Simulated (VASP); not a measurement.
Here is a VASP 6.6.1 calculation.

File INCAR:

```
SYSTEM = C
ALGO = Normal
EDIFF = 1E-8
ENCUT = 600
GGA = CA
IBRION = 6
ISIF = 3
ISMEAR = 0
LASPH = .True.
LCHARG = .False.
LREAL = .False.
LWAVE = .False.
NELM = 100
NFREE = 2
NSW = 1
POTIM = 0.015
PREC = Accurate
SIGMA = 0.01
```

The input KPOINTS:

```
k-points
0
Gamma
  12 12 12
  0 0 0
```

Contents of POSCAR:

```
C
1.0
    0.0000000000      1.7573064923      1.7573064923
    1.7573064923      0.0000000000      1.7573064923
    1.7573064923      1.7573064923      0.0000000000
C
2
Direct
    0.5000000000      0.5000000000      0.5000000000
    0.7500000000      0.7500000000      0.7500000000
```

Potentials or basis: VASP PAW LDA potentials, release 64 (C).

The run is started by

```sh
$ cat potpaw_LDA.64/C/POTCAR > POTCAR
$ mpirun -np 1 vasp_std > vasp.out
```

Estimate the elastic constants C11, C12, C44.

1139, 171, 614 GPa.

Predict the Voigt bulk modulus.

493 GPa.

What does it give for the highest phonon frequency at Γ?

1346 cm⁻¹.

Clamped-ion elastic tensor (GPa):
```
1139  171  171    0    0    0
 171 1139  171    0    0    0
 171  171 1139    0    0    0
   0    0    0  623    0    0
   0    0    0    0  623    0
   0    0    0    0    0  623
```

Pressure term: the cell is under a pressure of 7.9 GPa, the mean of the first three numbers on OUTCAR's first "in kB" line. By the convention of its IBRION = 6 tables, VASP leaves the pressure out of the nine constants of the upper-left block (C11, C12, …, C33). The slopes of stress against strain, which give the moduli and decide stability, include it. So 7.9 GPa was added to those nine, and the others, such as C44, are unchanged. That makes C11 1139 GPa in place of 1131, and the Voigt bulk modulus 493 GPa in place of 486.

Caveat: the cell is under stress, which shifts elastic constants.

Cost: the LDA elastic-constant run behind this (2 atoms in its input) needed 6 min of wall time on one MPI rank of Intel Xeon 8259CL. The host was shared, so the time is rough.
